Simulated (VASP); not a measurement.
A run of VASP 6.6.1:

INCAR

```
ALGO     = Normal         # electronic algorithm
DIPOL    = 0.5 0.5 0.294
EDIFF    = 1E-7           # SCF threshold, eV
EDIFFG   = -0.005         # ionic threshold
ENCUT    = 500            # plane-wave cutoff, eV
GGA      = PS             # functional
GGA_COMPAT= False        
IBRION   = 2              # ionic algorithm
IDIPOL   = 3            
ISIF     = 3              # what is computed and relaxed
ISMEAR   = -1             # smearing method
LASPH    = True           # aspherical terms in the spheres
LATTICE_CONSTRAINTS= .TRUE. .TRUE. .FALSE.
LCHARG   = False          # write CHGCAR
LDIPOL   = True         
LREAL    = False          # projectors in reciprocal space
LWAVE    = False          # write WAVECAR
NELM     = 120            # most SCF steps
NELMDL   = -8           
NELMIN   = 4            
NSW      = 80             # ionic steps
PREC     = Accurate       # precision mode
SIGMA    = 0.02           # smearing width, eV
```

KPOINTS

```
k-points
0
Gamma
  12 12 1
```

File POSCAR:

```
PbSeS
1.0
    3.8236397680      0.0000000000      0.0000000000
   -1.9118198840      3.3113691740      0.0000000000
    0.0000000000      0.0000000000     30.6034323592
Pb S Se
1 1 1
Direct
    0.3333333333      0.6666666667      0.2971714100
    0.6666666667      0.3333333333      0.3505088221
    0.6666666667      0.3333333333      0.2345737479
```

Potentials or basis: VASP PAW PBE potentials, release 64 (Pb_d, S, Se).

The run is started by

```sh
$ cat potpaw_PBE.64/Pb_d/POTCAR potpaw_PBE.64/S/POTCAR potpaw_PBE.64/Se/POTCAR > POTCAR
$ mpirun -np 1 vasp_std > vasp.out
```

Hardware: 1 thread of Intel(R) Xeon(R) Platinum 8259CL CPU @ 2.50GHz (Skylake/Cascade Lake) (shared host).

Q: How long does it take, and how much memory?

A: Run time: 13 min on 1 thread of Intel(R) Xeon(R) Platinum 8259CL CPU @ 2.50GHz (Skylake/Cascade Lake), with other jobs on the host, peak memory 0.55 GiB. Counts: scf iterations 93, k points 19, ion steps 9.
